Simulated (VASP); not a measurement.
Wanted: the native input for a VASP 6.6.1 run.

```yaml
Task: relaxation of cell and atoms
Functional: PBE
Potentials_or_basis: VASP PAW PBE potentials, release 64 (Ca_sv, O)
Cutoff: 600 eV
k_mesh: 8 × 8 × 8
Occupations: gaussian, width 0.02 eV
Spin: no spin polarisation
Target_pressure: 35 GPa
Dipole_correction: no
Further_INCAR_settings: ALGO = Normal; EDIFF = 1e-07; IBRION = 2; EDIFFG = -0.002; NSW = 100; ISIF = 3
```

The structure of CaO lies in POSCAR:

```
CaO
1.0
    0.0000000000      2.4065000000      2.4065000000
    2.4065000000      0.0000000000      2.4065000000
    2.4065000000      2.4065000000      0.0000000000
Ca O
1 1
Direct
    0.0000000000      0.0000000000      0.0000000000
    0.5000000000      0.5000000000      0.5000000000
```

These files were run (other wordings do the same):

INCAR

```
SYSTEM = CaO
ALGO = Normal
EDIFF = 1E-7
EDIFFG = -0.002
ENCUT = 600
GGA = PE
GGA_COMPAT = .FALSE.
IBRION = 2
ISIF = 3
ISMEAR = 0
LASPH = .TRUE.
LCHARG = .FALSE.
LREAL = .FALSE.
LWAVE = .FALSE.
NELM = 120
NELMIN = 4
NSW = 100
PREC = Accurate
PSTRESS = 350.0
SIGMA = 0.02
```

KPOINTS

```
k-points
0
G
  8 8 8
  0 0 0
```

Potentials or basis: VASP PAW PBE potentials, release 64 (Ca_sv, O).

The run is started by

```sh
$ cat potpaw_PBE.64/Ca_sv/POTCAR potpaw_PBE.64/O/POTCAR > POTCAR
$ mpirun -np 1 vasp_std > vasp.out
```

It gave:

```yaml
Relaxed_volume: 11.48 Å³/atom
Relaxed_cell: a = 3.190 Å, b = 3.190 Å, c = 3.190 Å, α = 60.00°, β = 60.00°, γ = 60.00°
Space_group_after_relaxing_to_0.1_Å: Fm-3m (No. 225)
Energy_change_on_relaxing_the_run_minimises_the_enthalpy: +240.8 meV/atom
Ionic_steps: 7
Pressure_after_relaxing: 35.0 GPa
Band_gap_on_the_k_mesh: 3.48 eV (least direct gap 3.78 eV)
```

Caveat: the cell is relaxed towards a set pressure, so the run minimises the enthalpy, not the energy; the volume moved by over 15 % at a fixed basis, so the end points are rough.

Run time: 2.9 min on 1 thread of Intel Xeon 8481C (shared host), peak memory 0.17 GiB.
